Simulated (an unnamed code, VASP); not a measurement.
AlAs: VASP beside the unnamed code

```
CELL_PARAMETERS angstrom
0.00000 2.83050 2.83050
2.83050 0.00000 2.83050
2.83050 2.83050 0.00000
ATOMIC_POSITIONS crystal
Al 0.00000 0.00000 0.00000
As 0.25000 0.25000 0.25000
```

Alike in both runs: task single point; functional LDA; k mesh 6 × 6 × 6; occupations gaussian, width 0.1 eV; no spin polarisation.

|  | VASP | unnamed code |
| --- | --- | --- |
| version | VASP 6.6.1 | unnamed code |
| potentials or method | VASP PAW LDA potentials, release 64 (Al, As), cutoff 500 eV | scalar-relativistic, plane waves, PAW |
| valence electrons in the cell | 8 | 18 |

|  | VASP | unnamed code | unnamed code less VASP |
| --- | --- | --- | --- |
| gap on the k mesh at the Fermi level (eV) | 1.33 | 1.35 | +0.013 |
| least direct gap on the mesh (eV) | 1.88 | 1.85 | -0.033 |
| pressure (GPa) | -0.9 | -1.2 | -0.33 |

LDA's correlation is that of Perdew and Zunger in VASP and of Perdew and Wang (1992) in the unnamed code. VASP's potentials hold 8 valence electrons a cell and the unnamed code's 18, so a difference there can come from the potentials and not from the codes.

Time and hardware:

- unnamed code: 1.2 s of wall time on 2 threads of an Intel Xeon at 2.3 GHz, started by `dft run input.yaml --threads 2 --pin off --max-ram 6144MiB --backend cpu --events-out ev --progress --plain --runs-dir out`.

Each time is that of a single run on a shared host, so it is rough. A run may also have computed things that aren't shown. The unnamed code was a development build. These times show the scale of the cost.
